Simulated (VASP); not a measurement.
The system is PbO.

```
Pb O
1.0
     4.06057    0.00000    0.00000
     0.00000    4.06057    0.00000
     0.00000    0.00000    6.43745
Pb O
2 2
Direct
  0.50000 0.00000 0.18401
  0.00000 0.50000 0.81599
  0.00000 0.00000 0.00000
  0.50000 0.50000 0.00000
```

```yaml
Program: VASP 6.6.1
Task: relaxation of shape and atoms at fixed volume
Functional: revPBE
Potentials_or_basis: VASP PAW PBE potentials, release 64 (Pb_d, O)
Cutoff: 600 eV
k_mesh: 6 × 6 × 6
Occupations: gaussian, width 0.05 eV
Spin: no spin polarisation
```

At the start: pressure 1.4 GPa; volume 26.54 Å³/atom.

Question: Where does the relaxation end?

Answer: Over 5 steps the energy falls by 2.6 meV/atom; space group P4/nmm (No. 129, to 0.1 Å) before and after.

The path:
```tsv
step	energy change (eV)	largest force (eV/Å)	pressure (GPa)	volume (Å³)
1	0.0000	0.3023	1.37	106.14
2	-0.0064	0.0995	0.75	106.14
3	-0.0076	0.0307	0.36	106.14
4	-0.0090	0.0204	0.27	106.14
5	-0.0104	0.0014	0.07	106.14
```

Final structure:
```
Pb O
1.0
     4.09606    0.00000    0.00000
     0.00000    4.09606    0.00000
     0.00000    0.00000    6.32640
Pb O
2 2
Direct
  0.50000 0.00000 0.18829
  0.00000 0.50000 0.81171
  0.00000 0.00000 0.00000
  0.50000 0.50000 0.00000
```

Caveat: the PAW data sets were made with another functional, which shifts forces and pressure a little.

Timing: the revPBE cell relaxation behind this (4 atoms in its input) took 8.6 min (wall time) on one MPI rank of virtual AMD Turin. The command was `mpirun -np 1 vasp_std > vasp.out`. The host was shared with other jobs.
